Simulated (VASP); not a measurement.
# ZnSe (P1) in VASP: single point with PBE

Aim: the single point of ZnSe with PBE.

Everything below comes from runs of VASP 6.6.1. Logs are shortened: lines on timing, memory, paths and dates and some standing lists are left out, and cuts for length are marked.

**1. The cell of the first run**

The typed cell holds 16 atoms: a = 8.254 Å, b = 8.254 Å, c = 8.254 Å, α = 60.00°, β = 60.00°, γ = 60.00°.

**2. Single point, PBE**

File INCAR:

```
SYSTEM = ZnSe
ALGO     = Normal         ! electronic algorithm
EDIFF    = 1E-6           ! SCF threshold, eV
ENCUT    = 520            ! plane-wave cutoff, eV
GGA      = PE             ! functional
ISIF     = 2              ! what is computed and relaxed
ISMEAR   = -1             ! smearing method
LASPH    = .TRUE.         ! aspherical terms in the spheres
LCHARG   = .FALSE.        ! write CHGCAR
LREAL    = Auto         
LWAVE    = .FALSE.        ! write WAVECAR
NBANDS   = 86             ! bands
NELM     = 80             ! most SCF steps
PREC     = Accurate       ! precision mode
SIGMA    = 0.02           ! smearing width, eV
```

File KPOINTS:

```
k-points
0
G
  2 2 2
  0 0 0
```

File POSCAR:

```
ZnSe
1.0
    0.0000000000      5.8361330000      5.8361330000
    5.8361330000      0.0000000000      5.8361330000
    5.8361330000      5.8361330000      0.0000000000
Zn Se
8 8
Direct
    0.0117098085      0.0004945055     -0.0117487042
   -0.0070946807     -0.0086842606      0.5129208844
    0.0075418946      0.5080808645     -0.0050815326
    0.0030932297      0.4969229625      0.5071516533
    0.4989865721     -0.0101325655      0.0009300679
    0.5112184729     -0.0078738781      0.4982386453
    0.5119355573      0.4935739127     -0.0040418887
    0.5021880070      0.5073450177      0.4893282932
    0.1188073507      0.1303245659      0.1337958713
    0.1360276574      0.1262480653      0.6129953687
    0.1328083167      0.6279567309      0.1231736837
    0.1249381226      0.6262361567      0.6302396638
    0.6102721614      0.1316787160      0.1252576835
    0.6165420665      0.1419331088      0.6212611159
    0.6323090992      0.6155940929      0.1299238725
    0.6183656198      0.6280310952      0.6202478593
```

Potentials or basis: VASP PAW PBE potentials, release 64 (Zn, Se).

On the command line:

```console
$ cat potpaw_PBE.64/Zn/POTCAR potpaw_PBE.64/Se/POTCAR > POTCAR
$ mpirun -np 1 vasp_std > vasp.out
```

OUTCAR:

```text
SYSTEM = ZnSe
   EDIFF = 1E-6
   ENCUT = 520
   GGA = PE
   ISIF = 2
   ISMEAR = -1
   LASPH = .TRUE.
   LREAL = Auto
   NELM = 80
   PREC = Accurate

 ion  position               nearest neighbor table
   1  0.012  0.000  0.988-  11 2.51  10 2.53   9 2.58  13 2.71
   2  0.993  0.991  0.513-  12 2.46  14 2.54  10 2.56   9 2.56
   3  0.008  0.508  0.995-  12 2.46  11 2.52  15 2.53   9 2.55
   4  0.003  0.497  0.507-  10 2.50  12 2.52  11 2.59  16 2.60
   5  0.499  0.990  0.001-  15 2.52  13 2.55  14 2.57   9 2.57
   6  0.511  0.992  0.498-  16 2.46  13 2.52  10 2.53  14 2.56
[... 8 lines left out ...]
  15  0.632  0.616  0.130-   8 2.42   5 2.52   3 2.53   7 2.54
  16  0.618  0.628  0.620-   6 2.46   8 2.48   7 2.54   4 2.60

  LATTYP: Found a face centered cubic cell.
 ALAT       =    11.6722660000

  Lattice vectors:

 A1 = (   0.0000000000,   5.8361330000,   5.8361330000)
 A2 = (   5.8361330000,   0.0000000000,   5.8361330000)
 A3 = (   5.8361330000,   5.8361330000,   0.0000000000)

Analysis of symmetry for initial positions (statically):
=====================================================================
 Subroutine PRICEL returns:
 Original cell was already a primitive cell.

 Routine SETGRP: Setting up the symmetry group for a
 face centered cubic supercell.

 Subroutine GETGRP returns: Found  1 space group operations
 (whereof  1 operations were pure point group operations)
 out of a pool of 48 trial point group operations.

The static configuration has the point symmetry C_1 .

Analysis of symmetry for dynamics (positions and initial velocities):
=====================================================================
 Subroutine PRICEL returns:
 Original cell was already a primitive cell.

 Routine SETGRP: Setting up the symmetry group for a
 face centered cubic supercell.

 Subroutine GETGRP returns: Found  1 space group operations
 (whereof  1 operations were pure point group operations)
 out of a pool of 48 trial point group operations.

The dynamic configuration has the point symmetry C_1 .

 Subroutine INISYM returns: Found  1 space group operations
 (whereof  1 operations are pure point group operations),
 and found     1 'primitive' translations

----------------------------------------------------------------------------------------

                                     Primitive cell

  volume of cell :     397.5626

[... 104 lines left out ...]
   NFREE  =      0    steps in history (QN), initial steepest desc. (CG)
   ISIF   =      2    stress and relaxation
   ISYM   =      2    0-nonsym 1-usesym 2-fastsym
   POTIM  = 0.5000    time-step for ionic-motion
   TEBEG  =    0.0;   TEEND  =   0.0 temperature during run
   PSTRESS=    0.0 pullay stress
   NELECT =     144.0000    total number of electrons
   NUPDOWN=      -1.0000    fix difference up-down
   EMIN   =  10.00;   EMAX   =-10.00  energy-range for DOS
   EFERMI =   0.00;   METHOD = LEGACY
   ISMEAR =    -1;   SIGMA  =   0.02  broadening in eV -4-tet -1-fermi 0-gaus
   EFERMI_NEDOS =   21; number of points for ismear=-14 and -15
   IALGO  =     38    algorithm
   IMIX   =      4    mixing-type and parameters
     AMIX     =   0.40;   BMIX     =  1.00
     AMIX_MAG =   1.60;   BMIX_MAG =  1.00
  volume/ion in A,a.u.               =      24.85       167.68
  Fermi-wavevector in a.u.,A,eV,Ry     =   1.166972  2.205258 18.528740  1.361824
  Thomas-Fermi vector in A             =   2.303478
   LORBIT       =      0    0 simple, 1 ext, 2 COOP (PROOUT), +10 PAW based schemes
   GGA     = PE    functional components
   LHFCALC =     F    Hartree Fock is set to
   AEXX    =    0.0000 exact exchange contribution
   IVDW    =     0    specifies the selected vdW correction
   LEPSILON=     F    determine dielectric tensor
   LRPA    =     F    only Hartree local field effects (RPA)
 non-spin polarized calculation
  energy-cutoff  :      520.00
  volume of cell :      397.56
 maximum number of plane-waves:     10777
 NGX is ok and might be reduce to    64
   NGX = 31   NGY = 31   NGZ = 31

 number of electron     144.0000009 magnetization

 Free energy of the ion-electron system (eV)
  ---------------------------------------------------
  ext. energy  EPLUGINS =         0.00000000
  ---------------------------------------------------
  free energy    TOTEN  =       -47.36739641 eV

  energy without entropy =      -47.36739641  energy(sigma->0) =      -47.36739641

 E-fermi :   1.4305     XC(G=0):  -8.9149

 val. band max:        1.0065892745   @ k =   0.0000   0.0000   0.0000
 cond. band min:       1.8490965284   @ k =   0.0000   0.0000   0.0000
 fundamental gap:      0.8425072539
 Fermi energy:         1.4305300878

 k-point     1 :       0.0000    0.0000    0.0000
  band No.  band energies     occupation
      1     -11.8493      2.00000
      2     -11.2942      2.00000
      3     -11.2465      2.00000
      4     -11.1438      2.00000
      5     -11.1086      2.00000
      6     -10.9283      2.00000
[... 685 lines left out ...]
     83       6.3132      0.00000
     84       6.4045      0.00000
 [bands above 84 left out]

------------------------ aborting loop because EDIFF is reached ----------------------------------------

  FORCE on cell =-STRESS in cart. coord.  units (eV):
  Direction    XX          YY          ZZ          XY          YZ          ZX
  --------------------------------------------------------------------------------------
  -------------------------------------------------------------------------------------
  Total       -5.3026723     -5.3499435     -5.2367728     -0.0689899     -1.0147531      0.4988578
  in kB      -21.3697692    -21.5602721    -21.1041943     -0.2780293     -4.0894550      2.0103969
  external PRESSURE =     -21.3447452 kB  Pullay stress =       0.0000000 kB

 VOLUME and BASIS-vectors are now :
 -----------------------------------------------------------------------------
  energy-cutoff  :      520.00
  volume of cell :      397.56
      direct lattice vectors                 reciprocal lattice vectors
     0.000000000  5.836133000  5.836133000    -0.085673167  0.085673167  0.085673167
     5.836133000  0.000000000  5.836133000     0.085673167 -0.085673167  0.085673167
     5.836133000  5.836133000  0.000000000     0.085673167  0.085673167 -0.085673167

 POSITION                                       TOTAL-FORCE (eV/Angst)
 -----------------------------------------------------------------------------------
      5.77045      5.83591      0.07123         0.350789     -0.074047     -0.062556
      8.77892      8.78820     11.58018         0.158377     -0.297220      0.346787
      8.77170      5.85049      3.00924         0.088755      0.360749     -0.228164
      5.85991      2.97786      2.91816        -0.082217     -0.297572      0.015642
      5.78243      2.91758      8.68915         0.286356     -0.161981      0.075108
      8.69797      5.89133      8.77372         0.214058     -0.221543      0.246082
[... 8 lines left out ...]
      4.35094      4.44849      7.28293        -0.186954     -0.531607      0.363719
      7.28512      7.22871      7.27414        -0.039042      0.590160      0.259467
 -----------------------------------------------------------------------------------
    total drift:                               -0.011272      0.006202     -0.007119

  FREE ENERGIE OF THE ION-ELECTRON SYSTEM (eV)
  ---------------------------------------------------
  free  energy   TOTEN  =       -47.3673964106 eV

  energy  without entropy=      -47.3673964105  energy(sigma->0) =      -47.36739641
```

Wall time 11 min (1 thread of Intel Xeon Platinum 8375C at 2.90GHz (Ice Lake), shared host); peak memory 0.63 GiB.

Results:

| Item | Value |
| --- | --- |
| Free energy | -47.3674 eV |
| Pressure | -2.1 GPa |
| Largest force | 0.836 eV/Å |
| Band gap on the k mesh | 0.84 eV |

Forces on the atoms (eV/Å):
```
Zn   0.351 -0.074 -0.063
Zn   0.158 -0.297  0.347
Zn   0.089  0.361 -0.228
Zn  -0.082 -0.298  0.016
Zn   0.286 -0.162  0.075
Zn   0.214 -0.222  0.246
Zn   0.202 -0.225 -0.048
Zn   0.246  0.059 -0.193
Se  -0.393 -0.093 -0.083
Se   0.268  0.055 -0.328
Se   0.139  0.003 -0.071
Se  -0.235 -0.166 -0.025
Se  -0.607  0.537  0.205
Se  -0.411  0.463 -0.473
Se  -0.187 -0.532  0.364
Se  -0.039  0.590  0.259
```

Caveat: the k points lie up to 0.47 Å⁻¹ apart; the atoms stand as in a frame of molecular dynamics.
